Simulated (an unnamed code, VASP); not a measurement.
# La2SnO4: VASP beside the unnamed code

```
CELL_PARAMETERS angstrom
-2.04579 2.04579 7.27909
2.04579 -2.04579 7.27909
2.04579 2.04579 -7.27909
ATOMIC_POSITIONS crystal
La 0.36509 0.36509 0.00000
La 0.69153 0.69153 0.00000
Sn 0.03023 0.03023 0.00000
O 0.97118 0.47118 0.50000
O 0.47118 0.97118 0.50000
O 0.26540 0.76540 0.50000
O 0.76540 0.26540 0.50000
```

Alike in both runs: functional PBE; k mesh 4 × 4 × 4; occupations gaussian, width 0.15 eV; no spin polarisation.

The unnamed code relaxed the structure, and its values are those at the end. VASP's run is a single point on that final structure, the one shown.

|  | VASP | unnamed code |
| --- | --- | --- |
| version | VASP 6.6.1 | unnamed code |
| potentials or method | VASP PAW PBE potentials, release 64 (La, Sn_d, O) | scalar-relativistic, plane waves, PAW |
| plane-wave cutoff (eV) | 520 | 420 |
| valence electrons in the cell | 60 | 60 |

The unnamed code gave:

| Item | Value |
| --- | --- |
| gap on the k mesh at the Fermi level (eV) | 1.86 |
| least direct gap on the mesh (eV) | 2.33 |
| pressure (GPa) | 0.1 |
| rms of the force components (eV/Å) | 0.015 |

Q: Which values does VASP return?

A: gap on the k mesh at the Fermi level (eV): 1.84; least direct gap on the mesh (eV): 2.33; pressure (GPa): 0.0; rms of the force components (eV/Å): 0.022.

The k mesh is coarse, so the values compare programs but aren't converged. Neither program's run includes spin-orbit coupling.

Time and hardware:

|  | VASP | unnamed code |
| --- | --- | --- |
| wall time | not given | 27 s |
| run on | 1 core | 1 thread |
| processor | Intel Xeon 6975P-C (Granite Rapids) | AMD EPYC 9R45 (Zen 5) |
| launch command | `mpirun -np 1 vasp_std > vasp.out` | `dft run input.yaml --threads 1 --pin off --max-ram 2560MiB --backend cpu --events-out ev --progress --plain --runs-dir out` |

Each run was timed once on a shared host, so it is rough. The unnamed code's time covers its whole relaxation, of 9 steps. The unnamed code was a development build. These times show the scale of the cost.
